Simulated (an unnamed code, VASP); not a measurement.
## One calculation of GaAs, two programs

Contents of POSCAR:

```
GaAs
1.0
    0.0000000000      2.8330850953      2.8330850953
    2.8472505207      0.0000000000      2.8330850953
    2.8472505207      2.8330850953      0.0000000000
Ga As
1 1
Direct
    0.0000000000      0.0000000000      0.0000000000
    0.2500000000      0.2500000000      0.2500000000
```

Contents of INCAR.step1:

```
PREC = Accurate
ENCUT = 520
EDIFF = 1E-5
ISMEAR = 0
SIGMA = 0.01
LREAL = False
LASPH = True
NELM = 100
ALGO = Normal
ISIF = 2
LWAVE = True
LCHARG = False
NBANDS = 16
GGA = PE
KPAR = 4
```

INCAR.step2

```
PREC = Accurate
ENCUT = 520
EDIFF = 1E-7
ISMEAR = 0
SIGMA = 0.01
LREAL = False
LASPH = True
NELM = 100
ALGO = Normal
ISIF = 2
LWAVE = False
LCHARG = False
GGA = PE
LHFCALC = True
HFSCREEN = 0.2079
PRECFOCK = Normal
NBANDS = 16
ISTART = 1
KPAR = 4
```

KPOINTS

```
Automatic mesh
0
Gamma
  6 6 6
```

Input for the unnamed code:

```yaml
crystal:
  lattice:
    - [0.0, 2.8330850953, 2.8330850953]
    - [2.8472505207, 0.0, 2.8330850953]
    - [2.8472505207, 2.8330850953, 0.0]
  atoms:
    - { symbol: Ga, position: [0.0, 0.0, 0.0] }
    - { symbol: As, position: [0.25, 0.25, 0.25] }
kpoints:
  mp_grid: { grid: [6, 6, 6] }
  band_path:
    path:
      - [0.0, 0.0, 0.0]
      - [-0.5, -0.5, 0.0]
      - [-0.375, -0.375, 0.25]
      - [-0.375, 0.0, 0.375]
      - [0.0, 0.0, 0.5]
      - [-0.5, -0.25, 0.25]
    npoints: 1
hamiltonian:
  xc: hse06
scf:
  occupations: { method: fixed }
  n_extra_bands: 4
output:
  forces: true
  stress: true
  eigenvalues: true
```

Change from the starting cell: uniaxial_x strain +0.5%.

Alike in both runs: task single point; functional HSE06; k mesh 6 × 6 × 6; no spin polarisation.

|  | VASP | unnamed code |
| --- | --- | --- |
| version | VASP 6.6.1 | unnamed code |
| potentials or method | VASP PAW PBE potentials, release 64 (Ga_d, As) | plane waves, PAW |
| plane-wave cutoff (eV) | 520 | 420 |
| occupations | gaussian, width 0.01 eV | fixed |
| valence electrons in the cell | 18 | 28 |

|  | VASP | unnamed code | unnamed code less VASP |
| --- | --- | --- | --- |
| gap on the k mesh at the Fermi level (eV) | 1.31 | 1.31 | +0.004 |
| pressure (GPa) | 0.1 | 0.3 | +0.14 |
| traceless stress, the component that is largest in VASP (GPa) | -0.23 | -0.23 | +0.001 |

VASP's potentials hold 18 valence electrons a cell and the unnamed code's 28, so a difference there can come from the potentials and not from the codes. The unnamed code's warnings: stress exchange threshold loose, stress scf threshold loose.
